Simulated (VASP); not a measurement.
Sn5H: single point with PBE

The system is Sn5H.

```
Sn H
1.0
     5.72792    0.00000    0.00000
     0.00000    5.72792    0.00000
     0.00000    0.00000    5.72792
Sn H
5 1
Direct
  0.79144 0.79144 0.79144
  0.20856 0.20856 0.79144
  0.20856 0.79144 0.20856
  0.79144 0.20856 0.20856
  0.50000 0.50000 0.50000
  0.00000 0.00000 0.00000
```

The cell was generated, and may not be a known phase.

```yaml
Program: VASP 6.6.1
Task: single point
Functional: PBE
Potentials_or_basis: VASP PAW PBE potentials, release 64 (Sn_d, H)
Cutoff: 500 eV
k_mesh: 3 × 3 × 3
Occupations: gaussian, width 0.2 eV
Spin: no spin polarisation
Dipole_correction: no
Further_INCAR_settings: ALGO = Normal; EDIFF = 1e-06; NBANDS = 44
```

```
Pressure               : -0.8 GPa
Largest force          : 0.011 eV/Å
Band gap on the k mesh : zero (an odd number of electrons rules out a gap without spin polarisation)
```

Forces on the atoms (eV/Å):
```
Sn  -0.007 -0.007 -0.007
Sn   0.007  0.007 -0.007
Sn   0.007 -0.007  0.007
Sn  -0.007  0.007  0.007
Sn   0.000  0.000  0.000
H    0.000  0.000  0.000
```

Levels at points of the mesh, in eV from the Fermi level:
```tsv
k point	band 33	band 34	band 35	band 36	band 37	band 38
(0.00, 0.00, 0.00)	-2.23	-1.24	-1.24	-1.24	1.36	1.36
```

Wall time 39 s on 1 thread of Intel Xeon 8481C, on a shared host, peak memory 0.25 GiB.

Caveat: the k points lie up to 0.37 Å⁻¹ apart, too coarse for converged energies and pressures of a metal; spin-orbit coupling is left out, which moves the levels of the heavy elements.
